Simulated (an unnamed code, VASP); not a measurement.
## La3N in VASP and in the unnamed code

```
La N
1.0
     4.69120    0.00000    0.00000
     0.00000    4.69120    0.00000
     0.00000    0.00000    6.74840
La N
3 1
Direct
  0.50000 0.00000 0.10012
  0.00000 0.50000 0.10012
  0.50000 0.50000 0.64835
  0.50000 0.50000 0.98078
```

Alike in both runs: functional PBE; k mesh 4 × 4 × 4; occupations gaussian, width 0.1 eV; no spin polarisation.

The unnamed code relaxed the structure, and its values are those at the end. VASP's run is a single point on that final structure, the one shown.

|  | VASP | unnamed code |
| --- | --- | --- |
| version | VASP 6.6.1 | unnamed code |
| potentials or method | VASP PAW PBE potentials, release 64 (La, N) | scalar-relativistic, plane waves, PAW |
| plane-wave cutoff (eV) | 520 | 420 |
| valence electrons in the cell | 38 | 38 |

|  | VASP | unnamed code | unnamed code less VASP |
| --- | --- | --- | --- |
| gap on the k mesh at the Fermi level (eV) | none | none | - |
| pressure (GPa) | -0.2 | -0.2 | +0.06 |
| rms of the force components (eV/Å) | 0.004 | 0.004 | -0.0006 |

A gap of «none» marks a metal or a gap that the smearing closes. The functional is the same, so the differences come from potentials, cutoffs and numerics.

Neither program's run includes spin-orbit coupling.

How long it took:

|  | VASP | unnamed code |
| --- | --- | --- |
| wall time | not given | 23 s |
| run on | 1 core | 1 thread |
| processor | AMD EPYC 9R45 (Zen 5) | Arm Neoverse V2 |
| launch command | `mpirun -np 1 vasp_std > vasp.out` | `dft run input.yaml --threads 1 --pin off --max-ram 2560MiB --backend cpu --events-out ev --progress --plain --runs-dir out` |

Each run was timed once on a host shared with other jobs, which can slow it. The unnamed code's time covers its whole relaxation, of 4 steps. The unnamed code was a development build. These times show the scale of the cost.
